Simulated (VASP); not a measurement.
# Zr4O in VASP: notebook, part 2 of 2

VASP 6.6.1.

## (3) Single point, PBE, collinear spin, ferromagnetic start

INCAR

```
SYSTEM = Zr4O
  ALGO = Normal
  DIPOL = 0.5 0.5 0.384
  EDIFF = 1E-6
  ENCUT = 520
  GGA = PE
  GGA_COMPAT = .False.
  IDIPOL = 3
  ISIF = 2
  ISMEAR = 0
  ISPIN = 2
  LASPH = .True.
  LCHARG = .True.
  LDIPOL = .True.
  LELF = .True.
  LMAXMIX = 4
  LORBIT = 11
  LREAL = .False.
  LVACPOTAV = .True.
  LVHAR = .True.
  LWAVE = .False.
  MAGMOM = 0 0 0 0 2
  NBANDS = 39
  NELM = 200
  NELMDL = -8
  PREC = Accurate
  SIGMA = 0.1
```

KPOINTS

```
k-points
0
Gamma
  9 9 1
  0 0 0
```

POSCAR

```
Zr4O
1.0
    3.2327898571      0.0000000000      0.0000000000
   -1.6163949286      2.7996781414      0.0000000000
    0.0000000000      0.0000000000     24.6820671913
Zr O
4 1
Direct
    0.6666666667      0.3333333333      0.1620609801
    0.3333333333      0.6666666667      0.2667750558
    0.6666666667      0.3333333333      0.3743912263
    0.3333333333      0.6666666667      0.4733018147
    0.8333333333      0.6666666667      0.6422503864
```

Potentials or basis: VASP PAW PBE potentials, release 64 (Zr_sv, O).

Launch:

```console
> cat potpaw_PBE.64/Zr_sv/POTCAR potpaw_PBE.64/O/POTCAR > POTCAR
> mpirun -np 1 vasp_std > vasp.out
```

OUTCAR:

```text
SYSTEM = Zr4O
   EDIFF = 1E-6
   ENCUT = 520
   GGA = PE
   ISIF = 2
   ISMEAR = 0
   ISPIN = 2
   LASPH = .True.
   LORBIT = 11
   LREAL = .False.
   NELM = 200
   NELMDL = -8
   PREC = Accurate

 ion  position               nearest neighbor table
   1  0.667  0.333  0.162-   2 3.19   2 3.19   2 3.19
   2  0.333  0.667  0.267-   1 3.19   1 3.19   1 3.19   3 3.25   3 3.25   3 3.25
   3  0.667  0.333  0.374-   4 3.07   4 3.07   4 3.07   2 3.25   2 3.25   2 3.25
   4  0.333  0.667  0.473-   3 3.07   3 3.07   3 3.07
   5  0.833  0.667  0.642-

  LATTYP: Found a hexagonal cell.
 ALAT       =     3.2327898571
 C/A-ratio  =     7.6349123458

  Lattice vectors:

 A1 = (   3.2327898571,   0.0000000000,   0.0000000000)
 A2 = (  -1.6163949286,   2.7996781414,   0.0000000000)
 A3 = (   0.0000000000,   0.0000000000,  24.6820671913)

Analysis of symmetry for initial positions (statically):
[... 2233 lines left out ...]
  --------------------------------------------------------------------------------------
  -------------------------------------------------------------------------------------
  Total       -2.8502753     -2.9117054     -3.2623121      0.0000000      0.0075959     -0.0000000
  in kB      -20.4423244    -20.8829042    -23.3974742      0.0000000      0.0544783     -0.0000000
  external PRESSURE =     -21.5742342 kB  Pullay stress =       0.0000000 kB

 VOLUME and BASIS-vectors are now :
 -----------------------------------------------------------------------------
  energy-cutoff  :      520.00
  volume of cell :      223.39
      direct lattice vectors                 reciprocal lattice vectors
     3.232789857  0.000000000  0.000000000     0.309330344  0.178591958  0.000000000
    -1.616394929  2.799678141  0.000000000     0.000000000  0.357183915  0.000000000
     0.000000000  0.000000000 24.682067191     0.000000000  0.000000000  0.040515245

 POSITION                                       TOTAL-FORCE (eV/Angst)
 -----------------------------------------------------------------------------------
      1.61639      0.93323      4.00000        -0.000000      0.000644      0.534172
     -0.00000      1.86645      6.58456         0.000000     -0.003435     -0.544131
      1.61639      0.93323      9.24075        -0.000000      0.004843     -0.035993
     -0.00000      1.86645     11.68207         0.000000     -0.003805      0.521973
      1.61639      1.86645     15.85207        -0.000000      0.001752     -0.476021
 -----------------------------------------------------------------------------------
    total drift:                                0.000000      0.000003     -0.000063

  FREE ENERGIE OF THE ION-ELECTRON SYSTEM (eV)
  ---------------------------------------------------
  free  energy   TOTEN  =       -33.4108915059 eV

  energy  without entropy=      -33.3385155208  energy(sigma->0) =      -33.37470351

 vacuum level on the upper side and lower side of the slab         9.639         4.365

 total charge

# of ion       s       p       d       tot
------------------------------------------
    1        2.237   5.928   1.611   9.776
    2        2.229   5.958   1.610   9.797
    3        2.234   5.962   1.635   9.831
    4        2.243   5.929   1.633   9.804
    5        1.627   2.912   0.000   4.539
--------------------------------------------------
tot         10.569  26.689   6.489  43.748

 magnetization (x)

# of ion       s       p       d       tot
------------------------------------------
    1       -0.000  -0.000  -0.003  -0.004
    2        0.000  -0.000   0.000   0.000
    3       -0.000  -0.000  -0.000  -0.000
    4        0.000   0.000   0.000   0.000
    5        0.000   0.000   0.000   0.000
--------------------------------------------------
tot         -0.000   0.000  -0.003  -0.003
```

OSZICAR:

```text
N       E                     dE             d eps       ncg     rms          rms(c)
DAV:   1     0.532792227144E+03    0.53279E+03   -0.27514E+04  4316   0.124E+03
DAV:   2     0.119521926332E+02   -0.52084E+03   -0.50668E+03  4677   0.374E+02
DAV:   3    -0.340973624920E+02   -0.46050E+02   -0.44706E+02  6146   0.810E+01
DAV:   4    -0.390622853847E+02   -0.49649E+01   -0.49325E+01  6520   0.248E+01
[... 12 lines left out ...]
DAV:  69    -0.334108976201E+02   -0.21633E-05   -0.49849E-06  3413   0.878E-03    0.155E-02
DAV:  70    -0.334108928707E+02    0.47494E-05   -0.15371E-06  3216   0.423E-03    0.500E-03
DAV:  71    -0.334108947038E+02   -0.18332E-05   -0.15310E-06  3131   0.438E-03    0.836E-03
DAV:  72    -0.334108915789E+02    0.31250E-05   -0.18427E-07  2506   0.196E-03    0.773E-03
DAV:  73    -0.334108915059E+02    0.72981E-07   -0.22094E-08  2013   0.678E-04
   1 F= -.33410892E+02 E0= -.33374704E+02  d E =-.723760E-01  mag=    -0.0062
```

stdout:

```text
POSCAR found type information on POSCAR ZrO
 POSCAR found :  2 types and       5 ions
 scaLAPACK will be used
 LDA part: xc-table for (Slater+PW92), standard interpolation
 POSCAR, INCAR and KPOINTS ok, starting setup
 FFT: planning ... GRIDC
 FFT: planning ... GRID_SOFT
 FFT: planning ... GRID
 WAVECAR not read
 entering main loop
 -----------------------------------------------------------------------------
|                                                                             |
|           W    W    AA    RRRRR   N    N  II  N    N   GGGG   !!!           |
|           W    W   A  A   R    R  NN   N  II  NN   N  G    G  !!!           |
|           W    W  A    A  R    R  N N  N  II  N N  N  G       !!!           |
|           W WW W  AAAAAA  RRRRR   N  N N  II  N  N N  G  GGG   !            |
|           WW  WW  A    A  R   R   N   NN  II  N   NN  G    G                |
|           W    W  A    A  R    R  N    N  II  N    N   GGGG   !!!           |
|                                                                             |
|     Did not find any points to average over, which means that no vacuum     |
|     field-free region was found. Please increase the size of  your cell     |
|     in the dimension of the dipole correction to obtain accurate            |
|     workfunction values.                                                    |
|                                                                             |
 -----------------------------------------------------------------------------
```

Run time: 60 min. Hardware: 1 thread of Intel Xeon 8259CL, shared host; peak memory 0.6 GiB.

Results:

```
Free energy                                           : -33.4109 eV
Largest force                                         : 0.544 eV/Å
Band gap on the k mesh                                : zero (filled and empty bands overlap)
Net moment                                            : -0.01 μB per cell
Valence electrons inside the program's atomic spheres : Zr 9.78, 9.80, 9.83 (each value once); O 4.54
```

Forces in eV/Å, atoms in the order of the input:
```
Zr   0.000  0.001  0.534
Zr   0.000 -0.003 -0.544
Zr   0.000  0.005 -0.036
Zr   0.000 -0.004  0.522
O    0.000  0.002 -0.476
```

Levels at points of the mesh, in eV from the Fermi level:
Spin up:
```csv
k point,band 25,band 26,band 27,band 28,band 29,band 30
"(0.00, 0.00, 0.00)",0.31,0.34,0.54,0.70,0.70,0.84
```
Spin down:
| k point | band 25 | band 26 | band 27 | band 28 | band 29 | band 30 |
| --- | --- | --- | --- | --- | --- | --- |
| (0.00, 0.00, 0.00) | 0.31 | 0.34 | 0.54 | 0.70 | 0.70 | 0.84 |
